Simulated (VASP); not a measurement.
Here is a VASP 6.6.1 calculation.

File INCAR:

```
SYSTEM = Ni
PREC = Accurate ; ENCUT = 600
EDIFF = 1E-6 ; ISMEAR = -1
SIGMA = 0.08 ; LREAL = .FALSE.
LASPH = .TRUE. ; NELM = 150
ALGO = Normal ; ISIF = 3
LWAVE = .FALSE. ; LCHARG = .FALSE.
ISPIN = 2 ; MAGMOM = 1 1 1
LORBIT = 11 ; LMAXMIX = 4
GGA = PE ; IBRION = 2
NSW = 32 ; EDIFFG = -0.005
PSTRESS = 690.0
```

The input KPOINTS:

```
regular mesh
0
G
  10 10 14
  0 0 0
```

POSCAR

```
Ni
1.0
    3.7212832257      0.0000000000      0.0000000000
   -1.8606416129      3.2227258081      0.0000000000
    0.0000000000      0.0000000000      2.2380620887
Ni
3
Direct
    0.0000000000      0.0000000000      0.0000000000
    0.3333333333      0.6666666667      0.5000000000
    0.6666666667      0.3333333333      0.5000000000
```

Potentials or basis: VASP PAW PBE potentials, release 64 (Ni).

Launch:

```sh
$ cat potpaw_PBE.64/Ni/POTCAR > POTCAR
$ mpirun -np 1 vasp_std > vasp.out
```

Task: Predict the relaxed cell.

Result: a = 3.719 Å, b = 3.719 Å, c = 2.235 Å, α = 90.00°, β = 90.00°, γ = 120.00°.

Task: Estimate the net moment.

Result: 1.40 μB per cell.

Final structure:
```
CELL_PARAMETERS angstrom
3.71877 0.00000 0.00000
-1.85939 3.22055 0.00000
0.00000 0.00000 2.23550
ATOMIC_POSITIONS crystal
Ni 0.00000 0.00000 0.00000
Ni 0.33333 0.66667 0.50000
Ni 0.66667 0.33333 0.50000
```

The PBE cell relaxation behind this (3 atoms in its input) took 7.9 min (wall time) on one MPI rank of Intel Xeon Platinum 8488C (Sapphire Rapids). The host was shared with other jobs.
